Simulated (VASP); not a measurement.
SnTe:

```
CELL_PARAMETERS angstrom
0.00000 3.15085 3.15085
3.15085 0.00000 3.15085
3.15085 3.15085 0.00000
ATOMIC_POSITIONS crystal
Te 0.50000 0.50000 0.50000
Sn 0.00000 0.00000 0.00000
```

Base run:

```yaml
Program: VASP 6.6.1
Functional: PBE0
Potentials_or_basis: VASP PAW PBE potentials, release 64 (Te, Sn_d)
Cutoff: 520 eV
k_mesh: 6 × 6 × 6
Occupations: fermi-dirac, width 0.05 eV
Spin: no spin polarisation
```

Its results: band gap on the k mesh 0.60 eV; pressure 1.3 GPa.

**Question.** The run is repeated on the same cell with these changes: functional from PBE0 to HSE06. What comes out?

**Answer.** Band gap on the k mesh 0.06 eV; pressure 1.1 GPa.

Caveats: the PAW data sets were made with another functional, which shifts forces and pressure a little; spin-orbit coupling is left out, which moves the levels of the heavy elements.

A k mesh can miss the band edges.

Wall time of the runs with 2 atoms in the input: HSE06 single point, 32 min; PBE0 single point, 52 min. They ran on 2 MPI ranks of Intel Xeon Platinum 8488C (Sapphire Rapids). This isn't a like-for-like benchmark. The hosts were shared with other jobs.
